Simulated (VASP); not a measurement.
Input of a VASP 6.6.1 run:

The input INCAR:

```
ALGO     = Normal         # electronic algorithm
EDIFF    = 1E-6           # SCF threshold, eV
ENCUT    = 520            # plane-wave cutoff, eV
GGA      = CA             # functional
ISIF     = 2              # what is computed and relaxed
ISMEAR   = 0              # smearing method
LASPH    = True           # aspherical terms in the spheres
LCHARG   = True           # write CHGCAR
LELF     = True           # ELF
LREAL    = False          # projectors in reciprocal space
LVHAR    = True         
LWAVE    = False          # write WAVECAR
NBANDS   = 11             # bands
NELM     = 100            # most SCF steps
PREC     = Accurate       # precision mode
SIGMA    = 0.15           # smearing width, eV
```

The input KPOINTS:

```
k-points
0
Gamma
  24 24 24
```

File POSCAR:

```
Ni
1.0
    0.0000000000      1.7457037470      1.7457037470
    1.7457037470      0.0000000000      1.7457037470
    1.7457037470      1.7457037470      0.0000000000
Ni
1
Direct
    0.0000000000      0.0000000000      0.0000000000
```

Potentials or basis: VASP PAW LDA potentials, release 64 (Ni).

The run is started by

```bash
$ cat potpaw_LDA.64/Ni/POTCAR > POTCAR
$ mpirun -np 1 vasp_std > vasp.out
```

(1) Predict the pressure.

(2) Predict the band gap on the k mesh.

Results:

(1) -13.7 GPa.

(2) zero (bands 5 and 6 overlap by 0.98 eV).

Caveat: the cell stands under tension; the run has no spin polarisation.

Cost: the LDA single point behind this took 68 s of wall time on one MPI rank of Intel Xeon Platinum 8259CL (Skylake/Cascade Lake). The host was shared with other jobs.
